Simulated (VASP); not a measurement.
Wanted: the native input for a VASP 6.6.1 run.

```
Task                   : single point
Functional             : PBEsol
Dispersion             : D3(BJ)
Potentials or basis    : VASP PAW PBE potentials, release 64 (S, Mo_sv, Se)
Cutoff                 : 400 eV
k mesh                 : 12 × 12 × 1
Occupations            : gaussian, width 0.04 eV
Spin                   : no spin polarisation
Dipole correction      : yes
Further INCAR settings : ALGO = Normal; EDIFF = 1e-06; NBANDS = 20; NELMDL = -8
```

The structure of MoSeS lies in POSCAR:

```
MoSeS
1.0
    3.1784751323      0.0000000000      0.0000000000
   -1.5892375662      2.7526402098      0.0000000000
    0.0000000000      0.0000000000     24.6000000000
S Mo Se
1 1 1
Direct
    0.6666666667      0.3333333333      0.3129414764
    0.3333333333      0.6666666667      0.3750765243
    0.6666666667      0.3333333333      0.4442071993
```

One way to write it, as run:

INCAR

```
SYSTEM = MoSeS
  PREC = Accurate
  ENCUT = 400
  EDIFF = 1E-6
  ISMEAR = 0
  SIGMA = 0.04
  LREAL = .FALSE.
  LASPH = .TRUE.
  NELM = 120
  ALGO = Normal
  ISIF = 2
  LWAVE = .FALSE.
  LCHARG = .FALSE.
  LDIPOL = .TRUE.
  IDIPOL = 3
  DIPOL = 0.5 0.5 0.377
  GGA = PS
  IVDW = 12
  NBANDS = 20
  GGA_COMPAT = .FALSE.
  NELMDL = -8
```

KPOINTS

```
Automatic mesh
0
G
  12 12 1
  0 0 0
```

Potentials or basis: VASP PAW PBE potentials, release 64 (S, Mo_sv, Se).

Launch:

```bash
$ cat potpaw_PBE.64/S/POTCAR potpaw_PBE.64/Mo_sv/POTCAR potpaw_PBE.64/Se/POTCAR > POTCAR
$ mpirun -np 1 vasp_std > vasp.out
```

It gave:

- Largest force: 0.094 eV/Å
- Band gap on the k mesh: 1.73 eV (least direct gap 1.79 eV)
- Dispersion energy per atom: -0.270 eV

Caveat: the PAW data sets were made with another functional, which shifts forces and pressure a little.

Run time: 2.7 min on 1 thread of Intel Xeon 8481C (shared host), peak memory 0.3 GiB.
